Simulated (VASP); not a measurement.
# Pd in VASP: single point with PBE+U

Aim: the single point of Pd with PBE+U.

Everything below comes from runs of VASP 6.6.1. Logs are shortened: lines on timing, memory, paths and dates and some standing lists are left out, and cuts for length are marked.

## (1) The cell of the first run

The cell holds a slab with vacuum, 4 atoms: a = 2.786 Å, b = 2.786 Å, c = 19.824 Å, α = 90.00°, β = 90.00°, γ = 120.00°.

## (2) Single point, PBE+U

File INCAR:

```
SYSTEM = Pd
PREC     = Accurate       ! precision mode
ENCUT    = 400            ! plane-wave cutoff, eV
EDIFF    = 1E-6           ! SCF threshold, eV
ISMEAR   = -1             ! smearing method
SIGMA    = 0.1            ! smearing width, eV
LREAL    = .FALSE.        ! projectors in reciprocal space
LASPH    = .TRUE.         ! aspherical terms in the spheres
NELM     = 200            ! most SCF steps
ALGO     = Normal         ! electronic algorithm
ISIF     = 2              ! what is computed and relaxed
LWAVE    = .FALSE.        ! write WAVECAR
LCHARG   = .FALSE.        ! write CHGCAR
LMAXMIX  = 4              ! l up to which the mixer works
LDAU     = .TRUE.         ! DFT+U
LDAUTYPE = 2            
LDAUL    = 2              ! shell
LDAUU    = 2              ! U, eV
LDAUJ    = 0            
LDAUPRINT= 1            
GGA      = PE             ! functional
NBANDS   = 28             ! bands
GGA_COMPAT= .FALSE.      
NELMDL   = -8
```

File KPOINTS:

```
regular mesh
0
G
  8 8 1
  0 0 0
```

File POSCAR:

```
Pd
1.0
    2.7860010000      0.0000000000      0.0000000000
   -1.3930000000      2.4127470000      0.0000000000
    0.0000000000      0.0000000000     19.8242800000
Pd
4
Direct
    0.0000000000      0.0000000000      0.3297520000
    0.3333330000      0.6666670000      0.4420970000
    0.6666670000      0.3333330000      0.5576890000
    0.0000000000      0.0000000000      0.6722360000
```

Potentials or basis: VASP PAW PBE potentials, release 64 (Pd).

Launch:

```
cat potpaw_PBE.64/Pd/POTCAR > POTCAR
mpirun -np 1 vasp_std > vasp.out
```

OUTCAR:

```text
SYSTEM = Pd
   PREC = Accurate
   ENCUT = 400
   EDIFF = 1E-6
   ISMEAR = -1
   LREAL = .FALSE.
   LASPH = .TRUE.
   NELM = 200
   ISIF = 2
   GGA = PE
   NELMDL = -8

 ion  position               nearest neighbor table
   1  0.000  0.000  0.330-   2 2.75   2 2.75   2 2.75
   2  0.333  0.667  0.442-   1 2.75   1 2.75   1 2.75   3 2.80   3 2.80   3 2.80
   3  0.667  0.333  0.558-   4 2.78   4 2.78   4 2.78   2 2.80   2 2.80   2 2.80
   4  0.000  0.000  0.672-   3 2.78   3 2.78   3 2.78

  LATTYP: Found a hexagonal cell.
 ALAT       =     2.7860010000
 C/A-ratio  =     7.1156758379

  Lattice vectors:

 A1 = (   2.7860010000,   0.0000000000,   0.0000000000)
 A2 = (  -1.3930000000,   2.4127470000,   0.0000000000)
 A3 = (   0.0000000000,   0.0000000000,  19.8242800000)

Analysis of symmetry for initial positions (statically):
=====================================================================
 Subroutine PRICEL returns:
 Original cell was already a primitive cell.

 Routine SETGRP: Setting up the symmetry group for a
 hexagonal supercell.

 Subroutine GETGRP returns: Found  6 space group operations
 (whereof  6 operations were pure point group operations)
 out of a pool of 24 trial point group operations.

The static configuration has the point symmetry C_3v.

Analysis of symmetry for dynamics (positions and initial velocities):
=====================================================================
 Subroutine PRICEL returns:
 Original cell was already a primitive cell.

 Routine SETGRP: Setting up the symmetry group for a
 hexagonal supercell.

 Subroutine GETGRP returns: Found  6 space group operations
 (whereof  6 operations were pure point group operations)
 out of a pool of 24 trial point group operations.

The dynamic configuration has the point symmetry C_3v.

 Subroutine INISYM returns: Found  6 space group operations
 (whereof  6 operations are pure point group operations),
 and found     1 'primitive' translations

----------------------------------------------------------------------------------------

                                     Primitive cell

  volume of cell :     133.2571

  direct lattice vectors                    reciprocal lattice vectors
     2.786001000  0.000000000  0.000000000     0.358937416  0.207232594  0.000000000
    -1.393000000  2.412747000  0.000000000     0.000000000  0.414465338  0.000000000
     0.000000000  0.000000000 19.824280000     0.000000000  0.000000000  0.050443194

  length of vectors
     2.786001000  2.786000195 19.824280000     0.414465218  0.414465338  0.050443194

  position of ions in fractional coordinates (direct lattice)
     0.000000000  0.000000000  0.329752000
     0.333333000  0.666667000  0.442097000
     0.666667000  0.333333000  0.557689000
     0.000000000  0.000000000  0.672236000

  ion indices of the primitive-cell ions
   primitive index   ion index
                 1           1
                 2           2
                 3           3
                 4           4

----------------------------------------------------------------------------------------

 KPOINTS: regular mesh

Automatic generation of k-mesh.
 Grid dimensions read from file:
 generate k-points for:    8    8    1

 Generating k-lattice:

  Cartesian coordinates                     Fractional coordinates (reciprocal lattice)
     0.044867177  0.025904074  0.000000000     0.125000000  0.000000000  0.000000000
     0.000000000  0.051808167  0.000000000     0.000000000  0.125000000  0.000000000
     0.000000000  0.000000000  0.050443194     0.000000000  0.000000000  1.000000000

  Length of vectors
     0.051808152  0.051808167  0.050443194

  Shift w.r.t. Gamma in fractional coordinates (k-lattice)
     0.000000000  0.000000000  0.000000000

 Subroutine IBZKPT returns following result:
 ===========================================

 Found     10 irreducible k-points:

 Following reciprocal coordinates:
            Coordinates               Weight
  0.000000  0.000000  0.000000      1.000000
  0.125000  0.000000  0.000000      6.000000
  0.250000  0.000000  0.000000      6.000000
  0.375000  0.000000  0.000000      6.000000
  0.500000  0.000000  0.000000      3.000000
  0.125000  0.125000  0.000000      6.000000
  0.250000  0.125000  0.000000     12.000000
  0.375000  0.125000  0.000000     12.000000
  0.250000  0.250000  0.000000      6.000000
  0.375000  0.250000  0.000000      6.000000
   k-points           NKPTS =     10   k-points in BZ     NKDIM =     10   number of bands    NBANDS=     28
   number of dos      NEDOS =    301   number of ions     NIONS =      4
   total plane-waves  NPLWV =  45360
   dimension x,y,z NGX =    18 NGY =   18 NGZ =  140
   dimension x,y,z NGXF=    36 NGYF=   36 NGZF=  280
   ions per type =               4
   NGX,Y,Z   is equivalent  to a cutoff of  10.74, 10.74, 11.74 a.u.
   NGXF,Y,Z  is equivalent  to a cutoff of  21.48, 21.48, 23.48 a.u.
 SYSTEM =  Pd
   PREC   = accura    normal or accurate (medium, high low for compatibility)
   ISTART =      0    job   : 0-new  1-cont  2-samecut
   ICHARG =      2    charge: 1-file 2-atom 10-const
   ISPIN  =      1    spin polarized calculation?
   LNONCOLLINEAR =      F non collinear calculations
   LSORBIT =      F    spin-orbit coupling
   LASPH  =      T    aspherical Exc in radial PAW
   ENCUT  =  400.0 eV  29.40 Ry    5.42 a.u.   4.54  4.54 32.33*2*pi/ulx,y,z
   NELM   =    200;   NELMIN=  2; NELMDL= -8     # of ELM steps
   EDIFF  = 0.1E-05   stopping-criterion for ELM
   LREAL  =      F    real-space projection
   EDIFFG = 0.1E-04   stopping-criterion for IOM
   NSW    =      0    number of steps for IOM
   IBRION =     -1    ionic relax: 0-MD 1-quasi-New 2-CG
   NFREE  =      0    steps in history (QN), initial steepest desc. (CG)
   ISIF   =      2    stress and relaxation
   ISYM   =      2    0-nonsym 1-usesym 2-fastsym
   POTIM  = 0.5000    time-step for ionic-motion
   TEBEG  =    0.0;   TEEND  =   0.0 temperature during run
   PSTRESS=    0.0 pullay stress
   NELECT =      40.0000    total number of electrons
   NUPDOWN=      -1.0000    fix difference up-down
   EMIN   =  10.00;   EMAX   =-10.00  energy-range for DOS
   EFERMI =   0.00;   METHOD = LEGACY
   ISMEAR =    -1;   SIGMA  =   0.10  broadening in eV -4-tet -1-fermi 0-gaus
   EFERMI_NEDOS =   21; number of points for ismear=-14 and -15
   IALGO  =     38    algorithm
   IMIX   =      4    mixing-type and parameters
     AMIX     =   0.40;   BMIX     =  1.00
     AMIX_MAG =   1.60;   BMIX_MAG =  1.00
  volume/ion in A,a.u.               =      33.31       224.82
  Fermi-wavevector in a.u.,A,eV,Ry     =   1.096137  2.071398 16.347609  1.201515
  Thomas-Fermi vector in A             =   2.232473
   LORBIT       =      0    0 simple, 1 ext, 2 COOP (PROOUT), +10 PAW based schemes
 LDA+U is selected, type is set to LDAUTYPE =  2
   angular momentum for each species LDAUL =     2
   U (eV)           for each species LDAUU =   2.0
   J (eV)           for each species LDAUJ =   0.0
   GGA     = PE    functional components
   LHFCALC =     F    Hartree Fock is set to
   AEXX    =    0.0000 exact exchange contribution
   IVDW    =     0    specifies the selected vdW correction
   LEPSILON=     F    determine dielectric tensor
   LRPA    =     F    only Hartree local field effects (RPA)
 non-spin polarized calculation
  energy-cutoff  :      400.00
  volume of cell :      133.26
 maximum number of plane-waves:      2460
   NGX =  9   NGY =  9   NGZ = 65

atom =   1  type =  1  l = 2

 onsite density matrix

spin component  1

  0.8383 -0.0000 -0.0000  0.0147  0.0000
 -0.0000  0.9064 -0.0000  0.0000  0.0147
 -0.0000 -0.0000  0.8829 -0.0000 -0.0000
  0.0147  0.0000 -0.0000  0.9064  0.0000
  0.0000  0.0147 -0.0000  0.0000  0.8383

spin component  2

  0.8383 -0.0000 -0.0000  0.0147  0.0000
 -0.0000  0.9064 -0.0000  0.0000  0.0147
 -0.0000 -0.0000  0.8829 -0.0000 -0.0000
  0.0147  0.0000 -0.0000  0.9064  0.0000
  0.0000  0.0147 -0.0000  0.0000  0.8383
[... 100 lines left out ...]
 occupancies and eigenvectors

  o =  0.8335  v = -0.3200 -0.1677  0.0000  0.0577  0.9307  0.0000  0.0000  0.0000  0.0000  0.0000      0.0000  0.0000  0.0000  0.0000  0.0000  0.0000  0.0000  0.0000  0.0000  0.0000
  o =  0.8335  v =  0.0000  0.0000  0.0000  0.0000  0.0000 -0.3200 -0.1677  0.0000  0.0577  0.9307      0.0000  0.0000  0.0000  0.0000  0.0000  0.0000  0.0000  0.0000  0.0000  0.0000
  o =  0.8335  v =  0.0000  0.0000  0.0000  0.0000  0.0000  0.9307 -0.0577  0.0000 -0.1677  0.3200      0.0000  0.0000  0.0000  0.0000  0.0000  0.0000  0.0000  0.0000  0.0000  0.0000
  o =  0.8335  v =  0.9307 -0.0577  0.0000 -0.1677  0.3200  0.0000  0.0000  0.0000  0.0000  0.0000      0.0000  0.0000  0.0000  0.0000  0.0000  0.0000  0.0000  0.0000  0.0000  0.0000
  o =  0.8816  v = -0.0000  0.0000  1.0000  0.0000 -0.0000  0.0000  0.0000  0.0000  0.0000  0.0000      0.0000  0.0000  0.0000  0.0000  0.0000  0.0000  0.0000  0.0000  0.0000  0.0000
  o =  0.8816  v =  0.0000  0.0000  0.0000  0.0000  0.0000 -0.0000  0.0000  1.0000  0.0000 -0.0000      0.0000  0.0000  0.0000  0.0000  0.0000  0.0000  0.0000  0.0000  0.0000  0.0000
  o =  0.9106  v =  0.0577 -0.9306  0.0000  0.3201 -0.1677  0.0000  0.0000  0.0000  0.0000  0.0000      0.0000  0.0000  0.0000  0.0000  0.0000  0.0000  0.0000  0.0000  0.0000  0.0000
  o =  0.9106  v =  0.0000  0.0000  0.0000  0.0000  0.0000  0.0577 -0.9306  0.0000  0.3201 -0.1677      0.0000  0.0000  0.0000  0.0000  0.0000  0.0000  0.0000  0.0000  0.0000  0.0000
  o =  0.9106  v =  0.0000  0.0000  0.0000  0.0000  0.0000 -0.1677 -0.3201  0.0000 -0.9306 -0.0577      0.0000  0.0000  0.0000  0.0000  0.0000  0.0000  0.0000  0.0000  0.0000  0.0000
  o =  0.9106  v = -0.1677 -0.3201  0.0000 -0.9306 -0.0577  0.0000  0.0000  0.0000  0.0000  0.0000      0.0000  0.0000  0.0000  0.0000  0.0000  0.0000  0.0000  0.0000  0.0000  0.0000

 number of electron      39.9999974 magnetization

 Free energy of the ion-electron system (eV)
  ---------------------------------------------------
  ext. energy  EPLUGINS =         0.00000000
  ---------------------------------------------------
  free energy    TOTEN  =       -15.10224032 eV

  energy without entropy =      -14.87137118  energy(sigma->0) =      -14.98680575

 E-fermi :   1.1735     XC(G=0):  -6.7370

 val. band max:        1.1725042570   @ k =   0.3750   0.0000   0.0000
 cond. band min:       1.2267867663   @ k =   0.5000   0.0000   0.0000
 fundamental gap:      0.0542825093
 Fermi energy:         1.1735465763

 k-point     1 :       0.0000    0.0000    0.0000
  band No.  band energies     occupation
      1      -4.7288      2.00000
      2      -3.8108      2.00000
      3      -3.5864      2.00000
      4      -3.3784      2.00000
      5      -1.5459      2.00000
      6      -1.5459      2.00000
[... 20 lines left out ...]
     27       6.7350      0.00000
[... 257 lines left out ...]
      6      -2.0948      2.00000
[... 20 lines left out ...]
     27       9.9884      0.00000
     28      10.3679      0.00000

------------------------ aborting loop because EDIFF is reached ----------------------------------------

  FORCE on cell =-STRESS in cart. coord.  units (eV):
  Direction    XX          YY          ZZ          XY          YZ          ZX
  --------------------------------------------------------------------------------------
  -------------------------------------------------------------------------------------
  Total       -2.9887364     -2.9887348     -0.4444215     -0.0000006      0.0000000      0.0000000
  in kB      -35.9341781    -35.9341590     -5.3433693     -0.0000074      0.0000000      0.0000000
  external PRESSURE =     -25.7372355 kB  Pullay stress =       0.0000000 kB

 VOLUME and BASIS-vectors are now :
 -----------------------------------------------------------------------------
  energy-cutoff  :      400.00
  volume of cell :      133.26
      direct lattice vectors                 reciprocal lattice vectors
     2.786001000  0.000000000  0.000000000     0.358937416  0.207232594  0.000000000
    -1.393000000  2.412747000  0.000000000     0.000000000  0.414465338  0.000000000
     0.000000000  0.000000000 19.824280000     0.000000000  0.000000000  0.050443194

 POSITION                                       TOTAL-FORCE (eV/Angst)
 -----------------------------------------------------------------------------------
      0.00000      0.00000      6.53710         0.000000      0.000000     -0.163055
     -0.00000      1.60850      8.76425        -0.000000      0.000000      0.388697
      1.39300      0.80425     11.05578        -0.000000     -0.000000     -0.189772
      0.00000      0.00000     13.32659         0.000000      0.000000     -0.035870
 -----------------------------------------------------------------------------------
    total drift:                               -0.000001      0.000001      0.000641

  FREE ENERGIE OF THE ION-ELECTRON SYSTEM (eV)
  ---------------------------------------------------
  free  energy   TOTEN  =       -15.1022403191 eV

  energy  without entropy=      -14.8713711802  energy(sigma->0) =      -14.98680575
```

Run time: 52 s. Hardware: 1 thread of Intel Xeon 8481C, shared host; peak memory 0.2 GiB.

Results:

```yaml
Free_energy: -15.1022 eV
Largest_force: 0.389 eV/Å
Band_gap_on_the_k_mesh: zero (bands 20 and 21 overlap by 0.86 eV)
```

Forces in eV/Å, atoms in the order of the input:
```
Pd   0.000  0.000 -0.163
Pd   0.000  0.000  0.389
Pd   0.000  0.000 -0.190
Pd   0.000  0.000 -0.036
```

Levels at points of the mesh, in eV from the Fermi level:
| k point | band 17 | band 18 | band 19 | band 20 | band 21 | band 22 | band 23 | band 24 |
| --- | --- | --- | --- | --- | --- | --- | --- | --- |
| (0.00, 0.00, 0.00) | -1.27 | -1.08 | -1.08 | -0.54 | -0.54 | -0.17 | -0.17 | 0.80 |
| (0.50, 0.00, 0.00) | -0.07 | 0.05 | 0.23 | 0.27 | 2.33 | 3.46 | 4.11 | 4.13 |

Eigenvalues of the final occupation matrices:
```
    site  spin  trace               eigenvalues
site 1 d     1   4.37  0.84 0.84 0.88 0.91 0.91
site 1 d     2   4.37  0.84 0.84 0.88 0.91 0.91
site 2 d     1   4.35  0.85 0.85 0.85 0.90 0.90
site 2 d     2   4.35  0.85 0.85 0.85 0.90 0.90
site 3 d     1   4.34  0.84 0.85 0.85 0.90 0.90
site 3 d     2   4.34  0.84 0.85 0.85 0.90 0.90
site 4 d     1   4.37  0.83 0.83 0.88 0.91 0.91
site 4 d     2   4.37  0.83 0.83 0.88 0.91 0.91
```

Caveat: there is no dipole correction, which matters where the two faces differ; U without spin polarisation on a metal has little footing; the U is typed as a test and isn't derived for this compound.

The gap in the log of VASP goes by the Fermi energy; the results here count the filled bands.